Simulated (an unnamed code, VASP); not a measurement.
**Two plane-wave programs on Ta**

```
Ta
1.0
    -1.62767    1.62767    1.62767
     1.62767   -1.62767    1.62767
     1.62767    1.62767   -1.62767
Ta
1
Direct
  0.00000 0.00000 0.00000
```

Alike in both runs: task single point; functional LDA; k mesh 5 × 5 × 5; occupations fermi-dirac, width 0.1 eV; no spin polarisation.

```csv
,VASP,unnamed code
version,VASP 6.6.1,unnamed code
potentials or method,"VASP PAW LDA potentials, release 64 (Ta_pv), cutoff 520 eV","plane waves (420 eV) with PAW, scalar-relativistic"
valence electrons in the cell,11,13
```

The unnamed code gave:

- pressure (GPa): -0.1

Q: What did VASP give for the same quantities?

A: Pressure (GPa): 0.6.

LDA's correlation is that of Perdew and Zunger in VASP and of Perdew and Wang (1992) in the unnamed code. VASP's potentials hold 11 valence electrons a cell and the unnamed code's 13, so a difference there can come from the potentials and not from the codes.

The k mesh is coarse, so the values compare programs but aren't converged. Spin-orbit coupling is off throughout.

Run times:

|  | VASP | unnamed code |
| --- | --- | --- |
| wall time | not given | 0.43 s |
| run on | 1 core | 2 threads |
| processor | Intel Xeon 8259CL | Arm Neoverse V1 |
| launch command | `mpirun -np 1 vasp_std > vasp.out` | `dft run input.yaml --threads 2 --pin off --max-ram 5120MiB --backend cpu --events-out ev --progress --plain --runs-dir out` |

Each time is that of a single run on a shared host, so it is rough. A run may also have computed things that aren't shown. The unnamed code was a development build.
